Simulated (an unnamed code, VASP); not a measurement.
**Ti in VASP and in the unnamed code**

INCAR

```
SYSTEM = Ti
  PREC = Accurate
  ENCUT = 520
  EDIFF = 1E-6
  ISMEAR = -1
  SIGMA = 0.1
  LREAL = .FALSE.
  LASPH = .TRUE.
  NELM = 100
  ALGO = Normal
  ISIF = 2
  LWAVE = .FALSE.
  LCHARG = .FALSE.
  GGA = CA
  NBANDS = 12
```

KPOINTS

```
Automatic mesh
0
G
  15 15 15
  0 0 0
```

POSCAR

```
Ti
1.0
    0.0000000000      1.9753719491      1.9753719491
    1.9753719491      0.0000000000      1.9753719491
    1.9753719491      1.9753719491      0.0000000000
Ti
1
Direct
    0.0000000000      0.0000000000      0.0000000000
```

Input for the unnamed code:

```yaml
crystal:
  lattice:
    - [0.0, 1.9753719491, 1.9753719491]
    - [1.9753719491, 0.0, 1.9753719491]
    - [1.9753719491, 1.9753719491, 0.0]
  atoms:
    - { symbol: Ti, position: [0.0, 0.0, 0.0] }
hamiltonian:
  xc: lda
  pseudopotentials:
    kind: paw
    paw:
      Ti: "pseudopotentials/Ti.paw"
basis:
  ecutwfc: 420
  fft_grid_basis: typed
kpoints:
  mp_grid: { grid: [15, 15, 15], shift: [0, 0, 0] }
magnetization:
  spin_polarized: false
scf:
  occupations: { method: fermi_dirac, width: 0.1 }
  lower_state_search: "off"
output:
  stress: true
```

Alike in both runs: task single point; functional LDA; k mesh 15 × 15 × 15; occupations fermi-dirac, width 0.1 eV; no spin polarisation.

|  | VASP | unnamed code |
| --- | --- | --- |
| version | VASP 6.6.1 | unnamed code |
| potentials or method | VASP PAW LDA potentials, release 64 (Ti_sv), cutoff 520 eV | plane waves (420 eV) with PAW, scalar-relativistic |
| valence electrons in the cell | 12 | 12 |

|  | VASP | unnamed code | unnamed code less VASP |
| --- | --- | --- | --- |
| pressure (GPa) | 5.1 | 5.3 | +0.20 |

LDA's correlation is that of Perdew and Zunger in VASP and of Perdew and Wang (1992) in the unnamed code.

Time and hardware:

|  | VASP | unnamed code |
| --- | --- | --- |
| wall time | not given | 0.75 s |
| run on | 1 core | 2 threads |
| processor | Intel Xeon 6975P-C (Granite Rapids) | Arm Neoverse V1 |
| launch command | `mpirun -np 1 vasp_std > vasp.out` | not recorded |

Each run was timed once on a host shared with other jobs, which can slow it. A time includes anything else that the run computed. The unnamed code was a development build.
